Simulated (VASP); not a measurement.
# CoSi2 (R3m) in VASP: single point with PBEsol

Aim: the single point of CoSi2 with PBEsol.

All numbers are computed with VASP 6.6.1; they aren't measurements. Logs are shortened: lines on timing, memory, paths and dates and some standing lists are left out, and cuts for length are marked.

### 1 The cell of the first run

Symmetry: R3m, No. 160, trigonal system. The conventional cell has a = 7.513 Å, b = 7.513 Å, c = 9.202 Å, α = 90.00°, β = 90.00°, γ = 120.00°. Co (site symmetry 3m) has 8 Si at 2.23 to 2.30 Å within 2.9 Å. Co (site symmetry m) has 8 Si at 2.30 to 2.33 Å within 3.0 Å. Si (site symmetry 3m) has 4 Co at 2.23 to 2.33 Å and 6 Si at 2.61 to 2.70 Å within 2.9 Å. Within 3.0 Å of Si (site symmetry m) lie 4 Co at 2.30 Å and 6 Si at 2.66 Å. Within 3.0 Å of Si (site symmetry 3m) lie 4 Co at 2.30 Å and 6 Si at 2.66 Å. Within 3.0 Å of Si (site symmetry m) lie 4 Co at 2.30 Å and 6 Si at 2.61 to 2.70 Å.

### 2 Single point, PBEsol (atom 5 (Si) moved +0.075 Å towards its neighbour atom 1 (Co) at 2.300 Å)

Contents of INCAR:

```
PREC     = Accurate       # precision mode
ENCUT    = 520            # plane-wave cutoff, eV
EDIFF    = 1E-6           # SCF threshold, eV
ISMEAR   = 0              # smearing method
SIGMA    = 0.15           # smearing width, eV
LREAL    = False          # projectors in reciprocal space
LASPH    = True           # aspherical terms in the spheres
NELM     = 100            # most SCF steps
ALGO     = Normal         # electronic algorithm
ISIF     = 2              # what is computed and relaxed
LWAVE    = False          # write WAVECAR
LCHARG   = True           # write CHGCAR
GGA      = PS             # functional
LELF     = True           # ELF
LVHAR    = True         
NBANDS   = 46             # bands
```

Contents of KPOINTS:

```
Automatic mesh
0
Gamma
  10 10 10
```

Contents of POSCAR:

```
CoSi2
1.0
    5.3125079440      0.0000000000      0.0000000000
    0.0000000000     -5.3125079440      0.0000000000
    0.0000000000      0.0000000000     -5.3125079440
Co Si
4 8
Direct
    0.0000000000      0.0000000000      0.0000000000
    0.5000000000      0.5000000000      0.0000000000
    0.5000000000      0.0000000000      0.5000000000
    0.0000000000      0.5000000000      0.5000000000
    0.2418491849      0.2418491849      0.2418491849
    0.7500000000      0.7500000000      0.2500000000
    0.7500000000      0.2500000000      0.7500000000
    0.2500000000      0.7500000000      0.7500000000
    0.7500000000      0.7500000000      0.7500000000
    0.2500000000      0.2500000000      0.7500000000
    0.2500000000      0.7500000000      0.2500000000
    0.7500000000      0.2500000000      0.2500000000
```

Potentials or basis: VASP PAW PBE potentials, release 64 (Co, Si).

Started as:

```console
$ cat potpaw_PBE.64/Co/POTCAR potpaw_PBE.64/Si/POTCAR > POTCAR
$ mpirun -np 1 vasp_std > vasp.out
```

OUTCAR:

```text
PREC = Accurate
   ENCUT = 520
   EDIFF = 1E-6
   ISMEAR = 0
   LREAL = False
   LASPH = True
   NELM = 100
   ISIF = 2
   GGA = PS

 ion  position               nearest neighbor table
   1  0.000  0.000  0.000-   5 2.23   6 2.30   7 2.30   8 2.30   9 2.30  10 2.30  11 2.30  12 2.30

   2  0.500  0.500  0.000-   6 2.30   7 2.30   8 2.30   9 2.30  10 2.30  11 2.30  12 2.30   5 2.33

   3  0.500  0.000  0.500-   6 2.30   7 2.30   8 2.30   9 2.30  10 2.30  11 2.30  12 2.30   5 2.33
[... 5 lines left out ...]
   6  0.750  0.750  0.250-   1 2.30   2 2.30   3 2.30   4 2.30   9 2.66  11 2.66  12 2.66   9 2.66
                            12 2.66  11 2.66
   7  0.750  0.250  0.750-   1 2.30   2 2.30   3 2.30   4 2.30   9 2.66  10 2.66  12 2.66  12 2.66
                             9 2.66  10 2.66
   8  0.250  0.750  0.750-   1 2.30   2 2.30   3 2.30   4 2.30   9 2.66  10 2.66  11 2.66  11 2.66
                            10 2.66   9 2.66
   9  0.750  0.750  0.750-   1 2.30   2 2.30   3 2.30   4 2.30   6 2.66   7 2.66   8 2.66   6 2.66
                             7 2.66   8 2.66
  10  0.250  0.250  0.750-   1 2.30   2 2.30   3 2.30   4 2.30   5 2.61   7 2.66   8 2.66   8 2.66
                             7 2.66   5 2.70
  11  0.250  0.750  0.250-   1 2.30   2 2.30   3 2.30   4 2.30   5 2.61   6 2.66   8 2.66   8 2.66
                             6 2.66   5 2.70
  12  0.750  0.250  0.250-   1 2.30   2 2.30   3 2.30   4 2.30   5 2.61   6 2.66   7 2.66   7 2.66
                             6 2.66   5 2.70

  LATTYP: Found a simple cubic cell.
 ALAT       =     5.3125079440

  Lattice vectors:

 A1 = (   5.3125079440,   0.0000000000,   0.0000000000)
 A2 = (   0.0000000000,  -5.3125079440,   0.0000000000)
 A3 = (   0.0000000000,   0.0000000000,  -5.3125079440)

Analysis of symmetry for initial positions (statically):
=====================================================================
 Subroutine PRICEL returns:
 Original cell was already a primitive cell.

 Routine SETGRP: Setting up the symmetry group for a
 simple cubic supercell.

 Subroutine GETGRP returns: Found  6 space group operations
 (whereof  6 operations were pure point group operations)
 out of a pool of 48 trial point group operations.

The static configuration has the point symmetry C_3v.

Analysis of symmetry for dynamics (positions and initial velocities):
=====================================================================
 Subroutine PRICEL returns:
 Original cell was already a primitive cell.

 Routine SETGRP: Setting up the symmetry group for a
 simple cubic supercell.

 Subroutine GETGRP returns: Found  6 space group operations
 (whereof  6 operations were pure point group operations)
 out of a pool of 48 trial point group operations.

The dynamic configuration has the point symmetry C_3v.

 Subroutine INISYM returns: Found  6 space group operations
 (whereof  6 operations are pure point group operations),
 and found     1 'primitive' translations

----------------------------------------------------------------------------------------

                                     Primitive cell

  volume of cell :     149.9335

  direct lattice vectors                    reciprocal lattice vectors
     5.312507944  0.000000000  0.000000000     0.188235013  0.000000000  0.000000000
     0.000000000 -5.312507944  0.000000000     0.000000000 -0.188235013  0.000000000
     0.000000000  0.000000000 -5.312507944     0.000000000  0.000000000 -0.188235013

  length of vectors
     5.312507944  5.312507944  5.312507944     0.188235013  0.188235013  0.188235013

  position of ions in fractional coordinates (direct lattice)
     0.000000000  0.000000000  0.000000000
     0.500000000  0.500000000  0.000000000
     0.500000000  0.000000000  0.500000000
     0.000000000  0.500000000  0.500000000
     0.241849185  0.241849185  0.241849185
     0.750000000  0.750000000  0.250000000
     0.750000000  0.250000000  0.750000000
     0.250000000  0.750000000  0.750000000
     0.750000000  0.750000000  0.750000000
     0.250000000  0.250000000  0.750000000
     0.250000000  0.750000000  0.250000000
     0.750000000  0.250000000  0.250000000

  ion indices of the primitive-cell ions
   primitive index   ion index
                 1           1
                 2           2
                 3           3
                 4           4
                 5           5
                 6           6
                 7           7
                 8           8
                 9           9
                10          10
                11          11
                12          12

----------------------------------------------------------------------------------------

 KPOINTS: Automatic mesh

Automatic generation of k-mesh.
 Grid dimensions read from file:
 generate k-points for:   10   10   10

 Generating k-lattice:

  Cartesian coordinates                     Fractional coordinates (reciprocal lattice)
     0.018823501  0.000000000  0.000000000     0.100000000  0.000000000  0.000000000
     0.000000000 -0.018823501  0.000000000     0.000000000  0.100000000  0.000000000
     0.000000000  0.000000000 -0.018823501     0.000000000  0.000000000  0.100000000

  Length of vectors
     0.018823501  0.018823501  0.018823501

  Shift w.r.t. Gamma in fractional coordinates (k-lattice)
     0.000000000  0.000000000  0.000000000

 Subroutine IBZKPT returns following result:
 ===========================================

 Found    116 irreducible k-points:

 Following reciprocal coordinates:
            Coordinates               Weight
  0.000000  0.000000  0.000000      1.000000
  0.100000  0.000000  0.000000      6.000000
  0.200000  0.000000  0.000000      6.000000
  0.300000  0.000000  0.000000      6.000000
  0.400000  0.000000  0.000000      6.000000
  0.500000  0.000000  0.000000      3.000000
[... 16 lines left out ...]
  0.300000  0.300000  0.000000      6.000000
 -0.300000  0.300000  0.000000      6.000000
 [... further k-points ...]
   k-points           NKPTS =    116   k-points in BZ     NKDIM =    116   number of bands    NBANDS=     46
   number of dos      NEDOS =    301   number of ions     NIONS =     12
   total plane-waves  NPLWV =  64000
   dimension x,y,z NGX =    40 NGY =   40 NGZ =   40
   dimension x,y,z NGXF=    80 NGYF=   80 NGZF=   80
   ions per type =               4   8
   NGX,Y,Z   is equivalent  to a cutoff of  12.52, 12.52, 12.52 a.u.
   NGXF,Y,Z  is equivalent  to a cutoff of  25.03, 25.03, 25.03 a.u.
 SYSTEM =  unknown system
   PREC   = accura    normal or accurate (medium, high low for compatibility)
   ISTART =      0    job   : 0-new  1-cont  2-samecut
   ICHARG =      2    charge: 1-file 2-atom 10-const
   ISPIN  =      1    spin polarized calculation?
   LNONCOLLINEAR =      F non collinear calculations
   LSORBIT =      F    spin-orbit coupling
   LASPH  =      T    aspherical Exc in radial PAW
   ENCUT  =  520.0 eV  38.22 Ry    6.18 a.u.   9.88  9.88  9.88*2*pi/ulx,y,z
   NELM   =    100;   NELMIN=  2; NELMDL= -5     # of ELM steps
   EDIFF  = 0.1E-05   stopping-criterion for ELM
   LREAL  =      F    real-space projection
   EDIFFG = 0.1E-04   stopping-criterion for IOM
   NSW    =      0    number of steps for IOM
   IBRION =     -1    ionic relax: 0-MD 1-quasi-New 2-CG
   NFREE  =      0    steps in history (QN), initial steepest desc. (CG)
   ISIF   =      2    stress and relaxation
   ISYM   =      2    0-nonsym 1-usesym 2-fastsym
   POTIM  = 0.5000    time-step for ionic-motion
   TEBEG  =    0.0;   TEEND  =   0.0 temperature during run
   PSTRESS=    0.0 pullay stress
   NELECT =      68.0000    total number of electrons
   NUPDOWN=      -1.0000    fix difference up-down
   EMIN   =  10.00;   EMAX   =-10.00  energy-range for DOS
   EFERMI =   0.00;   METHOD = LEGACY
   ISMEAR =     0;   SIGMA  =   0.15  broadening in eV -4-tet -1-fermi 0-gaus
   EFERMI_NEDOS =   21; number of points for ismear=-14 and -15
   IALGO  =     38    algorithm
   IMIX   =      4    mixing-type and parameters
     AMIX     =   0.40;   BMIX     =  1.00
     AMIX_MAG =   1.60;   BMIX_MAG =  1.00
  volume/ion in A,a.u.               =      12.49        84.32
  Fermi-wavevector in a.u.,A,eV,Ry     =   1.257800  2.376897 21.525240  1.582060
  Thomas-Fermi vector in A             =   2.391441
   LORBIT       =      0    0 simple, 1 ext, 2 COOP (PROOUT), +10 PAW based schemes
   GGA     = PS    functional components
   LHFCALC =     F    Hartree Fock is set to
   AEXX    =    0.0000 exact exchange contribution
   IVDW    =     0    specifies the selected vdW correction
   LEPSILON=     F    determine dielectric tensor
   LRPA    =     F    only Hartree local field effects (RPA)
 non-spin polarized calculation
 Gauss-broadening in eV      SIGMA  =   0.15
  energy-cutoff  :      520.00
  volume of cell :      149.93
 maximum number of plane-waves:      4076
   NGX = 19   NGY = 19   NGZ = 19

 number of electron      67.9999971 magnetization

 Free energy of the ion-electron system (eV)
  ---------------------------------------------------
  ext. energy  EPLUGINS =         0.00000000
  ---------------------------------------------------
  free energy    TOTEN  =       -83.91921760 eV

  energy without entropy =      -83.87468379  energy(sigma->0) =      -83.89695070

 E-fermi :  10.3240     XC(G=0): -11.9675

 val. band max:       10.3174574406   @ k =  -0.2000   0.3000   0.0000
 cond. band min:      10.3272896496   @ k =   0.5000   0.4000   0.3000
 fundamental gap:      0.0098322090
 Fermi energy:        10.3240224739

 k-point     1 :       0.0000    0.0000    0.0000
  band No.  band energies     occupation
      1      -2.9826      2.00000
      2       1.2043      2.00000
      3       1.2077      2.00000
      4       1.2077      2.00000
      5       2.9645      2.00000
      6       2.9645      2.00000
[... 1165 lines left out ...]
     45      15.5087      0.00000
     46      15.5185      0.00000

 [... further k-points ...]

------------------------ aborting loop because EDIFF is reached ----------------------------------------

  FORCE on cell =-STRESS in cart. coord.  units (eV):
  Direction    XX          YY          ZZ          XY          YZ          ZX
  --------------------------------------------------------------------------------------
  -------------------------------------------------------------------------------------
  Total        0.1574591      0.1574591      0.1574591     -0.4494661      0.4494661     -0.4494661
  in kB        1.6825950      1.6825950      1.6825950     -4.8029579      4.8029579     -4.8029579
  external PRESSURE =       1.6825950 kB  Pullay stress =       0.0000000 kB

 VOLUME and BASIS-vectors are now :
 -----------------------------------------------------------------------------
  energy-cutoff  :      520.00
  volume of cell :      149.93
      direct lattice vectors                 reciprocal lattice vectors
     5.312507944  0.000000000  0.000000000     0.188235013  0.000000000  0.000000000
     0.000000000 -5.312507944  0.000000000     0.000000000 -0.188235013  0.000000000
     0.000000000  0.000000000 -5.312507944     0.000000000  0.000000000 -0.188235013

 POSITION                                       TOTAL-FORCE (eV/Angst)
 -----------------------------------------------------------------------------------
      0.00000      0.00000      0.00000        -0.227204      0.227204      0.227204
      2.65625     -2.65625      0.00000        -0.068877      0.068877     -0.044934
      2.65625      0.00000     -2.65625        -0.068877     -0.044934      0.068877
      0.00000     -2.65625     -2.65625         0.044934      0.068877      0.068877
      1.28483     -1.28483     -1.28483         0.499278     -0.499278     -0.499278
      3.98438     -3.98438     -1.32813        -0.023825      0.023825      0.006134
      3.98438     -1.32813     -3.98438        -0.023825      0.006134      0.023825
      1.32813     -3.98438     -3.98438        -0.006134      0.023825      0.023825
      3.98438     -3.98438     -3.98438        -0.019017      0.019017      0.019017
      1.32813     -1.32813     -3.98438         0.012926     -0.012926      0.132304
      1.32813     -3.98438     -1.32813         0.012926      0.132304     -0.012926
      3.98438     -1.32813     -1.32813        -0.132304     -0.012926     -0.012926
 -----------------------------------------------------------------------------------
    total drift:                               -0.000012      0.000012      0.000012

  FREE ENERGIE OF THE ION-ELECTRON SYSTEM (eV)
  ---------------------------------------------------
  free  energy   TOTEN  =       -83.9192176042 eV

  energy  without entropy=      -83.8746837929  energy(sigma->0) =      -83.89695070
```

It took 5.7 min on 1 thread of Intel Xeon 6975P-C (Granite Rapids), shared host; peak memory 0.66 GiB.

Results:

```
Free energy            : -83.9192 eV
Pressure               : 0.2 GPa
Largest force          : 0.865 eV/Å
Band gap on the k mesh : zero (bands 34 and 35 overlap by 1.57 eV)
```

Forces on the atoms (eV/Å):
```
Co  -0.227  0.227  0.227
Co  -0.069  0.069 -0.045
Co  -0.069 -0.045  0.069
Co   0.045  0.069  0.069
Si   0.499 -0.499 -0.499
Si  -0.024  0.024  0.006
Si  -0.024  0.006  0.024
Si  -0.006  0.024  0.024
Si  -0.019  0.019  0.019
Si   0.013 -0.013  0.132
Si   0.013  0.132 -0.013
Si  -0.132 -0.013 -0.013
```

Caveat: the cell differs from its parent crystal (atom 5 (Si) moved +0.075 Å towards its neighbour atom 1 (Co) at 2.300 Å); the PAW data sets were made with another functional, which shifts forces and pressure a little; the run has no spin polarisation. Spin polarisation is off, so any magnetic state and its effect on volume and gap are missing.
